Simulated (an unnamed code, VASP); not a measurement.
## ZnF2: VASP beside the unnamed code

```
Zn F
1.0
    -5.34346    5.34346    5.34346
     5.34346   -5.34346    5.34346
     5.34346    5.34346   -5.34346
Zn F
6 12
Direct
  0.50000 0.75000 0.25000
  0.75000 0.25000 0.50000
  0.75000 0.50000 0.25000
  0.50000 0.25000 0.75000
  0.25000 0.75000 0.50000
  0.25000 0.50000 0.75000
  0.64741 0.00000 0.35259
  0.64741 0.64741 0.29482
  0.35259 0.70518 0.35259
  0.35259 0.64741 0.00000
  0.70518 0.35259 0.35259
  0.64741 0.29482 0.64741
  0.00000 0.35259 0.64741
  0.64741 0.35259 0.00000
  0.00000 0.64741 0.35259
  0.35259 0.00000 0.64741
  0.35259 0.35259 0.70518
  0.29482 0.64741 0.64741
```

Alike in both runs: functional PBE; k mesh 4 × 4 × 4; occupations gaussian, width 0.02 eV; no spin polarisation.

The unnamed code relaxed the structure, and its values are those at the end. VASP's run is a single point on that final structure, the one shown.

|  | VASP | unnamed code |
| --- | --- | --- |
| version | VASP 6.6.1 | unnamed code |
| potentials or method | VASP PAW PBE potentials, release 64 (Zn, F) | scalar-relativistic, plane waves, PAW |
| plane-wave cutoff (eV) | 520 | 420 |
| valence electrons in the cell | 156 | 156 |

The unnamed code gave:

* gap on the k mesh at the Fermi level (eV): 4.43
* least direct gap on the mesh (eV): 4.43
* pressure (GPa): 0.0
* rms of the force components (eV/Å): 0.001

What did VASP give for the same quantities?

gap on the k mesh at the Fermi level (eV): 4.37; least direct gap on the mesh (eV): 4.37; pressure (GPa): 0.3; rms of the force components (eV/Å): 0.013.

The functional is the same, so the differences come from potentials, cutoffs and numerics. The unnamed code's warnings: xc potential rough in thin density.

How long it took:

- unnamed code: 134 s of wall time on 1 thread of an Arm Neoverse V2, started by `dft run input.yaml --threads 1 --pin off --max-ram 2560MiB --backend cpu --events-out ev --progress --plain --runs-dir out`.

Each run was timed once on a host shared with other jobs, which can slow it. The unnamed code's time covers its whole relaxation, of 4 steps. The unnamed code was a development build. These times show the scale of the cost.
